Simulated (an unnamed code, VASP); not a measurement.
# One calculation of BAs, two programs

```
B As
1.0
     3.46302    0.00000    0.00000
    -1.73151    2.99906    0.00000
     0.00000    0.00000   22.02000
B As
1 1
Direct
  0.33333 0.66667 0.67320
  0.00000 0.00000 0.67271
```

Alike in both runs: task single point; functional r2SCAN; k mesh 12 × 12 × 1; occupations gaussian, width 0.04 eV; no spin polarisation.

|  | VASP | unnamed code |
| --- | --- | --- |
| version | VASP 6.6.1 | unnamed code |
| potentials or method | VASP PAW PBE potentials, release 64 (B, As), cutoff 460 eV | scalar-relativistic, plane waves, PAW |
| valence electrons in the cell | 8 | 18 |

```tsv
	VASP	unnamed code	unnamed code less VASP
gap on the k mesh at the Fermi level (eV)	1.04	1.04	-0.004
least direct gap on the mesh (eV)	1.04	1.04	-0.004
rms of the force components (eV/Å)	0.009	0.009	+0.0002
```

VASP's potentials were made for PBE, not for r2SCAN. Atom by atom the forces differ by 0.000 eV/Å (rms over components). VASP's potentials hold 8 valence electrons a cell and the unnamed code's 18, so a difference there can come from the potentials and not from the codes.

How long it took:

- unnamed code: 9.8 s of wall time on 2 threads of an Arm Neoverse V2, started by `dft run input.yaml --threads 2 --pin off --max-ram 5120MiB --backend cpu --events-out ev --progress --plain --runs-dir out`.

Each time is that of a single run on a shared host, so it is rough. A time includes anything else that the run computed. The unnamed code was a development build. These times show the scale of the cost.
